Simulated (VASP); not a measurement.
Pt3Br: relaxation of cell and atoms with PBE

Pt3Br:

```
CELL_PARAMETERS angstrom
0.00000 3.24313 3.24313
3.24313 0.00000 3.24313
3.24313 3.24313 0.00000
ATOMIC_POSITIONS crystal
Pt 0.50000 0.50000 0.50000
Pt 0.25000 0.25000 0.25000
Pt 0.75000 0.75000 0.75000
Br 0.00000 0.00000 0.00000
```

```yaml
Program: VASP 6.6.1
Task: relaxation of cell and atoms
Functional: PBE
Potentials_or_basis: VASP PAW PBE potentials, release 64 (Pt, Br)
Cutoff: 500 eV
k_mesh: 12 × 12 × 12
Occupations: gaussian, width 0.1 eV
Spin: no spin polarisation
Dipole_correction: no
Further_INCAR_settings: ALGO = Normal; EDIFF = 1e-07; IBRION = 2; EDIFFG = -0.01; NSW = 100; ISIF = 3
```

```yaml
Relaxed_volume: 17.04 Å³/atom
Relaxed_cell: a = 4.585 Å, b = 4.585 Å, c = 4.585 Å, α = 60.00°, β = 60.00°, γ = 60.00°
Space_group_after_relaxing_to_0.1_Å: Fm-3m (No. 225)
Energy_gained_by_relaxing: 0.0 meV/atom
Ionic_steps: 3
Pressure_after_relaxing: 0.0 GPa
Band_gap_on_the_k_mesh: zero (an odd number of electrons rules out a gap without spin polarisation)
```

Final structure:
```
Pt Br
1.0
     0.00000    3.24184    3.24184
     3.24184    0.00000    3.24184
     3.24184    3.24184    0.00000
Pt Br
3 1
Direct
  0.50000 0.50000 0.50000
  0.25000 0.25000 0.25000
  0.75000 0.75000 0.75000
  0.00000 0.00000 0.00000
```

Levels at points of the mesh, in eV from the Fermi level:
```csv
k point,band 15,band 16,band 17,band 18,band 19,band 20,band 21,band 22
"(0.00, 0.00, 0.00)",-0.86,-0.66,-0.66,-0.53,-0.53,-0.53,4.27,5.63
"(0.50, 0.00, 0.00)",-1.68,-1.68,-1.01,-1.01,0.70,0.70,2.28,4.51
"(0.50, 0.50, 0.00)",-1.24,-0.99,-0.72,-0.50,-0.50,0.96,2.39,3.19
```

Run time: 3.5 min on 1 thread of Intel Xeon 8259CL, with other jobs on the host, peak memory 0.28 GiB.

Caveat: spin-orbit coupling is left out, which moves the levels of the heavy elements.
